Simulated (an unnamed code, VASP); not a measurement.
## CaS: VASP beside the unnamed code

```
CELL_PARAMETERS angstrom
-2.84744 2.01999 2.01973
2.84744 -2.01999 2.01973
2.84744 2.01999 -2.01973
ATOMIC_POSITIONS crystal
Ca 0.00000 0.00000 0.00000
S 0.00000 0.50000 0.50000
```

Alike in both runs: functional PBE; k mesh 5 × 5 × 5; occupations gaussian, width 0.15 eV; no spin polarisation.

The unnamed code relaxed the structure, and its values are those at the end. VASP's run is a single point on that final structure, the one shown.

|  | VASP | unnamed code |
| --- | --- | --- |
| version | VASP 6.6.1 | unnamed code |
| potentials or method | VASP PAW PBE potentials, release 64 (Ca_sv, S), cutoff 500 eV | scalar-relativistic, plane waves, PAW |
| valence electrons in the cell | 16 | 16 |

The unnamed code gave:

| Quantity | Value |
| --- | --- |
| gap on the k mesh at the Fermi level (eV) | 2.50 |
| least direct gap on the mesh (eV) | 3.26 |
| pressure (GPa) | 0.2 |

Task: Which values does VASP return?

Result: gap on the k mesh at the Fermi level (eV): 2.50; least direct gap on the mesh (eV): 3.25; pressure (GPa): 0.3.

The k mesh is coarse, so the values compare programs but aren't converged.

Run times:

|  | VASP | unnamed code |
| --- | --- | --- |
| wall time | not given | 13 s |
| run on | 1 core | 1 thread |
| processor | AMD EPYC 7R43 (Zen 3) | Arm Neoverse V2 |
| launch command | `mpirun -np 1 vasp_std > vasp.out` | `dft run input.yaml --threads 1 --pin off --max-ram 2560MiB --backend cpu --events-out ev --progress --plain --runs-dir out` |

Each time is that of a single run on a shared host, so it is rough. The unnamed code's time covers its whole relaxation, of 12 steps. The unnamed code was a development build.
